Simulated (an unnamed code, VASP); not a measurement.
One calculation of H, two programs

```
CELL_PARAMETERS angstrom
-1.69153 1.69153 2.05847
1.69153 -1.69153 2.05847
1.69153 1.69153 -2.05847
ATOMIC_POSITIONS crystal
H 0.09014 0.09014 0.00000
H 0.90986 0.90986 0.00000
```

Alike in both runs: task relaxation of cell and atoms; functional LDA; k mesh 11 × 11 × 11; occupations fermi-dirac, width 0.05 eV; no spin polarisation.

```csv
,VASP,unnamed code
version,VASP 6.6.1,unnamed code
potentials or method,"VASP PAW LDA potentials, release 64 (H)",unnamed-code PAW
plane-wave cutoff (eV),600,420
valence electrons in the cell,2,2
```

```csv
,VASP,unnamed code,unnamed code less VASP
"gap on the k mesh at the Fermi level, each at its own relaxed structure (eV)",7.07,7.39,+0.322
relaxed volume (Å³/atom),7.69,7.70,+0.013
relaxed cell length with the largest relative difference (Å),2.748,2.778,+0.0296
```

LDA's correlation is that of Perdew and Zunger in VASP and of Perdew and Wang (1992) in the unnamed code.

Noted on VASP's run: the volume moved by over 15 %. Noted on the unnamed code's run: the volume moved by over 15 %; odd divisions of the mesh miss points on the zone boundary, where band edges often lie, so the gap on the mesh can be too wide; the plane-wave basis is chosen anew once the cell has moved, so the energies of steps on either side of that aren't comparable.

Cost of the runs:

- unnamed code: 6 s of wall time on 2 threads of an Arm Neoverse V2, started by `dft run input.yaml --threads 2 --pin off --max-ram 5632MiB --backend cpu --events-out ev --progress --plain --runs-dir out`.

Each time is that of a single run on a host shared with other jobs, which can slow it. The unnamed code's time covers its whole relaxation, of 13 steps. The unnamed code was a development build. These times show the scale of the cost.
